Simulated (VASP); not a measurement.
Set up this calculation in VASP 6.6.1, as the native input.

```
Task                   : single point
Functional             : r2SCAN
Potentials or basis    : VASP PAW PBE potentials, release 64 (Os)
Cutoff                 : 520 eV
k mesh                 : 16 × 16 × 16
Occupations            : fermi-dirac, width 0.1 eV
Spin                   : no spin polarisation
Dipole correction      : no
Further INCAR settings : ALGO = Normal; EDIFF = 1e-07; NBANDS = 10
```

The system is Os.

```
CELL_PARAMETERS angstrom
-1.51494 1.51494 1.51494
1.51494 -1.51494 1.51494
1.51494 1.51494 -1.51494
ATOMIC_POSITIONS crystal
Os 0.00000 0.00000 0.00000
```

This isn't the form of Os at room conditions, which is hcp.

One way to write it, as run:

POSCAR

```
Os
1.0
   -1.5149375016      1.5149375016      1.5149375016
    1.5149375016     -1.5149375016      1.5149375016
    1.5149375016      1.5149375016     -1.5149375016
Os
1
Direct
    0.0000000000      0.0000000000      0.0000000000
```

INCAR.step1

```
PREC = Accurate
ENCUT = 520
ISMEAR = -1
SIGMA = 0.1
LREAL = False
LASPH = True
NELM = 100
NBANDS = 10
GGA = PE
ALGO = Normal
EDIFF = 1E-4
LWAVE = True
LCHARG = False
```

INCAR.step2

```
PREC = Accurate
ENCUT = 520
EDIFF = 1E-7
ISMEAR = -1
SIGMA = 0.1
LREAL = False
LASPH = True
NELM = 100
ALGO = Normal
ISIF = 2
LWAVE = False
LCHARG = False
METAGGA = R2SCAN
LMIXTAU = True
NBANDS = 10
ISTART = 1
```

KPOINTS

```
Automatic mesh
0
Gamma
  16 16 16
```

Potentials or basis: VASP PAW PBE potentials, release 64 (Os).

Command:

```bash
$ cat potpaw_PBE.64/Os/POTCAR > POTCAR
$ cp INCAR.step1 INCAR
$ mpirun -np 1 vasp_std > vasp.out
$ cp INCAR.step2 INCAR
$ mpirun -np 1 vasp_std > vasp.out
```

It gave:

```
Pressure               : 19.0 GPa
Band gap on the k mesh : zero (bands 4 and 5 overlap by 4.89 eV)
```

Caveat: the cell stands under pressure; the PAW data sets were made with another functional, which shifts forces and pressure a little; spin-orbit coupling is left out, which moves the levels of the heavy elements.

It took 56 s on 1 thread of Intel Xeon 8481C, with other jobs on the host, peak memory 0.15 GiB.
